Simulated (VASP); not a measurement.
# Cu in VASP: single point with PBE

Aim: the single point of Cu with PBE.

Everything below comes from runs of VASP 6.6.1. Logs are shortened: lines on timing, memory, paths and dates and some standing lists are left out, and cuts for length are marked.

**1. The cell of the first run**

The cell holds a slab with vacuum, 24 atoms: a = 7.669 Å, b = 3.615 Å, c = 24.083 Å, α = 90.00°, β = 90.00°, γ = 76.37°.

**2. Single point, PBE**

Contents of INCAR:

```
PREC = Accurate
ENCUT = 520
EDIFF = 1E-7
ISMEAR = 0
SIGMA = 0.1
LREAL = Auto
LASPH = True
NELM = 80
ALGO = Normal
ISIF = 2
LWAVE = False
LCHARG = True
GGA = PE
LELF = True
LVHAR = True
NBANDS = 150
LUSENCCL = False
```

Contents of KPOINTS:

```
Automatic mesh
0
Gamma
  12 12 1
```

Contents of POSCAR:

```
Cu
1.0
    7.4525134183      1.8075000000      0.0000000000
    0.0000000000      3.6150000000      0.0000000000
    0.0000000000      0.0000000000     24.0828122718
Cu
24
Direct
   -0.0093129731      0.0046564865      0.2942659240
    0.7615602383      0.6192198808      0.3107973569
    0.5289763354      0.2355118323      0.3276444347
    0.2950400905      0.8524799548      0.3426332705
    0.0635202812      0.4682398594      0.3603538260
    0.8212669826      0.0893665087      0.3814881751
    0.5833112361      0.7083443820      0.3993891591
    0.3497254187      0.3251372906      0.4168046451
    0.1163932418      0.9418033791      0.4353443945
    0.8818270160      0.5590864920      0.4539452038
    0.6460292449      0.1769853776      0.4725802153
    0.4108580320      0.7945709840      0.4911283128
    0.1773772621      0.4113113689      0.5088716872
    0.9422060493      0.0288969754      0.5274197847
    0.7064082781      0.6467958609      0.5460547962
    0.4718420523      0.2640789738      0.5646556055
    0.2385098754      0.8807450623      0.5831953549
    0.0049240580      0.4975379710      0.6006108409
    0.7669683115      0.1165158442      0.6185118249
    0.5247150130      0.7376424935      0.6396461740
    0.2931952036      0.3534023982      0.6573667295
    0.0592589587      0.9703705206      0.6723555653
    0.8266750558      0.5866624721      0.6892026431
    0.5975482672      0.2012258664      0.7057340760
```

Potentials or basis: VASP PAW PBE potentials, release 64 (Cu).

Launch:

```bash
$ cat potpaw_PBE.64/Cu/POTCAR > POTCAR
$ mpirun -np 1 vasp_std > vasp.out
```

OUTCAR:

```text
PREC = Accurate
   ENCUT = 520
   EDIFF = 1E-7
   ISMEAR = 0
   LREAL = Auto
   LASPH = True
   NELM = 80
   ISIF = 2
   GGA = PE

 ion  position               nearest neighbor table
   1  0.991  0.005  0.294-   6 2.45   5 2.47   5 2.47   2 2.52   2 2.52   4 2.55
   2  0.762  0.619  0.311-   7 2.51   1 2.52   1 2.52   6 2.52   6 2.52   3 2.54   3 2.54   5 2.55

   3  0.529  0.236  0.328-   8 2.53   7 2.53   7 2.53   6 2.54   2 2.54   2 2.54   4 2.54   4 2.54

   4  0.295  0.852  0.343-   5 2.53   5 2.53   3 2.54   3 2.54   7 2.55   1 2.55   8 2.57   8 2.57
                             9 2.60
   5  0.064  0.468  0.360-   1 2.47   1 2.47   8 2.53   4 2.53   4 2.53   2 2.55   9 2.59   9 2.59
                             6 2.60   6 2.60  10 2.63
   6  0.821  0.089  0.381-   1 2.45   2 2.52   2 2.52   3 2.54  10 2.55  10 2.55  11 2.55   9 2.55
                             7 2.57   7 2.57   5 2.60   5 2.60
   7  0.583  0.708  0.399-   2 2.51   3 2.53   3 2.53   8 2.54   8 2.54   4 2.55  12 2.56  11 2.57
                            11 2.57   6 2.57   6 2.57  10 2.58
   8  0.350  0.325  0.417-   3 2.53   5 2.53   7 2.54   7 2.54   9 2.55   9 2.55  13 2.56   4 2.57
                             4 2.57  12 2.58  12 2.58  11 2.58
   9  0.116  0.942  0.435-   8 2.55   8 2.55   6 2.55  10 2.55  10 2.55  14 2.57  13 2.57  13 2.57
                            12 2.57   5 2.59   5 2.59   4 2.60
  10  0.882  0.559  0.454-   6 2.55   6 2.55   9 2.55   9 2.55  11 2.56  11 2.56  14 2.57  14 2.57
[... 12 lines left out ...]
                            13 2.57  20 2.59  20 2.59  21 2.60
  17  0.239  0.881  0.583-  22 2.53  20 2.53  18 2.54  18 2.54  16 2.55  16 2.55  12 2.56  21 2.57
                            21 2.57  13 2.58  13 2.58  14 2.58
  18  0.005  0.498  0.601-  23 2.51  22 2.53  22 2.53  17 2.54  17 2.54  21 2.55  13 2.56  14 2.57
                            14 2.57  19 2.57  19 2.57  15 2.58
  19  0.767  0.117  0.619-  24 2.45  23 2.52  23 2.52  22 2.54  15 2.55  15 2.55  14 2.55  16 2.55
                            18 2.57  18 2.57  20 2.60  20 2.60
  20  0.525  0.738  0.640-  24 2.47  24 2.47  17 2.53  21 2.53  21 2.53  23 2.55  16 2.59  16 2.59
                            19 2.60  19 2.60  15 2.63
  21  0.293  0.353  0.657-  20 2.53  20 2.53  22 2.54  22 2.54  18 2.55  24 2.55  17 2.57  17 2.57
                            16 2.60
  22  0.059  0.970  0.672-  17 2.53  18 2.53  18 2.53  19 2.54  23 2.54  23 2.54  21 2.54  21 2.54

  23  0.827  0.587  0.689-  18 2.51  24 2.52  24 2.52  19 2.52  19 2.52  22 2.54  22 2.54  20 2.55

  24  0.598  0.201  0.706-  19 2.45  20 2.47  20 2.47  23 2.52  23 2.52  21 2.55

  LATTYP: Found a base centered orthorhombic cell.
 ALAT       =     3.6150000000
 B/A-ratio  =     4.1231056256
 C/A-ratio  =     6.6619121084

  Lattice vectors:

 A1 = (  -7.4525134183,  -1.8075000000,   0.0000000000)
 A2 = (   7.4525134183,  -1.8075000000,   0.0000000000)
 A3 = (   0.0000000000,   0.0000000000,  24.0828122718)

Analysis of symmetry for initial positions (statically):
=====================================================================
 Subroutine PRICEL returns:
 Original cell was already a primitive cell.

 Routine SETGRP: Setting up the symmetry group for a
 base centered orthorhombic supercell.

 Subroutine GETGRP returns: Found  4 space group operations
 (whereof  2 operations were pure point group operations)
 out of a pool of  8 trial point group operations.

The static configuration has the point symmetry C_1h.
 The point group associated with its full space group is C_2h.

Analysis of symmetry for dynamics (positions and initial velocities):
=====================================================================
 Subroutine PRICEL returns:
 Original cell was already a primitive cell.

 Routine SETGRP: Setting up the symmetry group for a
 base centered orthorhombic supercell.

 Subroutine GETGRP returns: Found  4 space group operations
 (whereof  2 operations were pure point group operations)
 out of a pool of  8 trial point group operations.

The dynamic configuration has the point symmetry C_1h.
 The point group associated with its full space group is C_2h.

 Subroutine INISYM returns: Found  4 space group operations
 (whereof  2 operations are pure point group operations),
 and found     1 'primitive' translations

----------------------------------------------------------------------------------------

                                     Primitive cell

  volume of cell :     648.8111

[... 67 lines left out ...]
 generate k-points for:   12   12    1

 Generating k-lattice:

  Cartesian coordinates                     Fractional coordinates (reciprocal lattice)
     0.011181910  0.000000000  0.000000000     0.083333333  0.000000000  0.000000000
    -0.005590955  0.023052098  0.000000000     0.000000000  0.083333333  0.000000000
     0.000000000  0.000000000  0.041523390     0.000000000  0.000000000  1.000000000

  Length of vectors
     0.011181910  0.023720413  0.041523390

  Shift w.r.t. Gamma in fractional coordinates (k-lattice)
     0.000000000  0.000000000  0.000000000

 Subroutine IBZKPT returns following result:
 ===========================================

 Found     43 irreducible k-points:

 Following reciprocal coordinates:
            Coordinates               Weight
  0.000000  0.000000  0.000000      1.000000
  0.083333  0.000000  0.000000      2.000000
  0.166667  0.000000  0.000000      2.000000
  0.250000  0.000000  0.000000      2.000000
  0.333333  0.000000  0.000000      2.000000
  0.416667  0.000000  0.000000      2.000000
[... 16 lines left out ...]
  0.333333  0.250000  0.000000      4.000000
  0.416667  0.250000  0.000000      4.000000
 [... further k-points ...]
   k-points           NKPTS =     43   k-points in BZ     NKDIM =     43   number of bands    NBANDS=    150
   number of dos      NEDOS =    301   number of ions     NIONS =     24
   total plane-waves  NPLWV = 302400
   dimension x,y,z NGX =    60 NGY =   28 NGZ =  180
   dimension x,y,z NGXF=   120 NGYF=   56 NGZF=  360
   ions per type =              24
   NGX,Y,Z   is equivalent  to a cutoff of  13.01, 12.88, 12.43 a.u.
   NGXF,Y,Z  is equivalent  to a cutoff of  26.01, 25.75, 24.85 a.u.
 SYSTEM =  unknown system
   PREC   = accura    normal or accurate (medium, high low for compatibility)
   ISTART =      0    job   : 0-new  1-cont  2-samecut
   ICHARG =      2    charge: 1-file 2-atom 10-const
   ISPIN  =      1    spin polarized calculation?
   LNONCOLLINEAR =      F non collinear calculations
   LSORBIT =      F    spin-orbit coupling
   LASPH  =      T    aspherical Exc in radial PAW
   ENCUT  =  520.0 eV  38.22 Ry    6.18 a.u.  14.26  6.72 44.78*2*pi/ulx,y,z
   NELM   =     80;   NELMIN=  2; NELMDL= -5     # of ELM steps
   EDIFF  = 0.1E-06   stopping-criterion for ELM
   LREAL  =      T    real-space projection
   EDIFFG = 0.1E-05   stopping-criterion for IOM
   NSW    =      0    number of steps for IOM
   IBRION =     -1    ionic relax: 0-MD 1-quasi-New 2-CG
   NFREE  =      0    steps in history (QN), initial steepest desc. (CG)
   ISIF   =      2    stress and relaxation
   ISYM   =      2    0-nonsym 1-usesym 2-fastsym
   POTIM  = 0.5000    time-step for ionic-motion
   TEBEG  =    0.0;   TEEND  =   0.0 temperature during run
   PSTRESS=    0.0 pullay stress
   NELECT =     264.0000    total number of electrons
   NUPDOWN=      -1.0000    fix difference up-down
   EMIN   =  10.00;   EMAX   =-10.00  energy-range for DOS
   EFERMI =   0.00;   METHOD = LEGACY
   ISMEAR =     0;   SIGMA  =   0.10  broadening in eV -4-tet -1-fermi 0-gaus
   EFERMI_NEDOS =   21; number of points for ismear=-14 and -15
   IALGO  =     38    algorithm
   IMIX   =      4    mixing-type and parameters
     AMIX     =   0.40;   BMIX     =  1.00
     AMIX_MAG =   1.60;   BMIX_MAG =  1.00
  volume/ion in A,a.u.               =      27.03       182.43
  Fermi-wavevector in a.u.,A,eV,Ry     =   1.213119  2.292462 20.023117  1.471658
  Thomas-Fermi vector in A             =   2.348581
   LORBIT       =      0    0 simple, 1 ext, 2 COOP (PROOUT), +10 PAW based schemes
   GGA     = PE    functional components
   LHFCALC =     F    Hartree Fock is set to
   AEXX    =    0.0000 exact exchange contribution
   IVDW    =     0    specifies the selected vdW correction
   LEPSILON=     F    determine dielectric tensor
   LRPA    =     F    only Hartree local field effects (RPA)
 non-spin polarized calculation
 Gauss-broadening in eV      SIGMA  =   0.10
  energy-cutoff  :      520.00
  volume of cell :      648.81
 maximum number of plane-waves:     17520
 NGX is ok and might be reduce to    60

 number of electron     264.0000044 magnetization

 Free energy of the ion-electron system (eV)
  ---------------------------------------------------
  ext. energy  EPLUGINS =         0.00000000
  ---------------------------------------------------
  free energy    TOTEN  =       -84.27987367 eV

  energy without entropy =      -84.24637489  energy(sigma->0) =      -84.26312428

 E-fermi :   0.8710     XC(G=0):  -6.3935

 val. band max:        0.8593847002   @ k =   0.4167   0.0000   0.0000
 cond. band min:       0.8768673059   @ k =   0.0000   0.0000   0.0000
 fundamental gap:      0.0174826057
 Fermi energy:         0.8710427013

 k-point     1 :       0.0000    0.0000    0.0000
  band No.  band energies     occupation
      1      -8.1071      2.00000
      2      -7.2452      2.00000
      3      -5.9508      2.00000
      4      -5.5315      2.00000
      5      -5.4964      2.00000
      6      -4.8755      2.00000
[... 3517 lines left out ...]
    143       3.6212      0.00000
    144       3.9318      0.00000

 [... further k-points ...]

 [bands above 144 left out]

------------------------ aborting loop because EDIFF is reached ----------------------------------------

  FORCE on cell =-STRESS in cart. coord.  units (eV):
  Direction    XX          YY          ZZ          XY          YZ          ZX
  --------------------------------------------------------------------------------------
  -------------------------------------------------------------------------------------
  Total       -2.7742339     -2.1151120      0.7221785      0.0000000      0.0000000      0.0171032
  in kB       -6.8507070     -5.2230680      1.7833513      0.0000000      0.0000000      0.0422346
  external PRESSURE =      -3.4301412 kB  Pullay stress =       0.0000000 kB

 VOLUME and BASIS-vectors are now :
 -----------------------------------------------------------------------------
  energy-cutoff  :      520.00
  volume of cell :      648.81
      direct lattice vectors                 reciprocal lattice vectors
     7.452513418  1.807500000  0.000000000     0.134182918  0.000000000  0.000000000
     0.000000000  3.615000000  0.000000000    -0.067091459  0.276625173  0.000000000
     0.000000000  0.000000000 24.082812272     0.000000000  0.000000000  0.041523390

 POSITION                                       TOTAL-FORCE (eV/Angst)
 -----------------------------------------------------------------------------------
      7.38311      1.80750      7.08675         0.003652      0.000000     -0.035335
      5.67554      3.61500      7.48487        -0.007242      0.000000     -0.026800
      3.94220      1.80750      7.89060        -0.005101      0.000000     -0.025313
      2.19879      3.61500      8.25157         0.003791     -0.000000     -0.015653
      0.47339      1.80750      8.67833         0.001439      0.000000     -0.000907
      6.12050      1.80750      9.18731         0.001643      0.000000      0.002091
[... 16 lines left out ...]
      6.16081      3.61500     16.59794         0.007242      0.000000      0.026800
      4.45324      1.80750     16.99606        -0.003652      0.000000      0.035335
 -----------------------------------------------------------------------------------
    total drift:                               -0.000162      0.000037      0.000868

  FREE ENERGIE OF THE ION-ELECTRON SYSTEM (eV)
  ---------------------------------------------------
  free  energy   TOTEN  =       -84.2798736726 eV

  energy  without entropy=      -84.2463748934  energy(sigma->0) =      -84.26312428
```

Wall time 38 min (1 × NVIDIA H100 80GB with 1 thread of AMD EPYC 7R13 (Zen 3), shared host); peak memory 3.2 GiB.

Results:

- Free energy: -84.2799 eV
- Largest force: 0.036 eV/Å
- Band gap on the k mesh: zero (bands 132 and 133 overlap by 0.96 eV)

Forces in eV/Å, atoms in the order of the input:
```
Cu   0.004  0.000 -0.035
Cu  -0.007  0.000 -0.027
Cu  -0.005  0.000 -0.025
Cu   0.004  0.000 -0.016
Cu   0.001  0.000 -0.001
Cu   0.002  0.000  0.002
Cu   0.000  0.000  0.002
Cu   0.002  0.000  0.001
Cu   0.000  0.000 -0.002
Cu   0.002  0.000 -0.001
Cu   0.001  0.000  0.001
Cu  -0.001  0.000  0.002
Cu   0.001  0.000 -0.002
Cu  -0.001  0.000 -0.001
Cu  -0.002  0.000  0.001
Cu   0.000  0.000  0.002
Cu  -0.002  0.000 -0.001
Cu   0.000  0.000 -0.002
Cu  -0.002  0.000 -0.002
Cu  -0.001  0.000  0.001
Cu  -0.004  0.000  0.016
Cu   0.005  0.000  0.025
Cu   0.007  0.000  0.027
Cu  -0.004  0.000  0.035
```

Caveat: there is no dipole correction, which matters where the two faces differ.
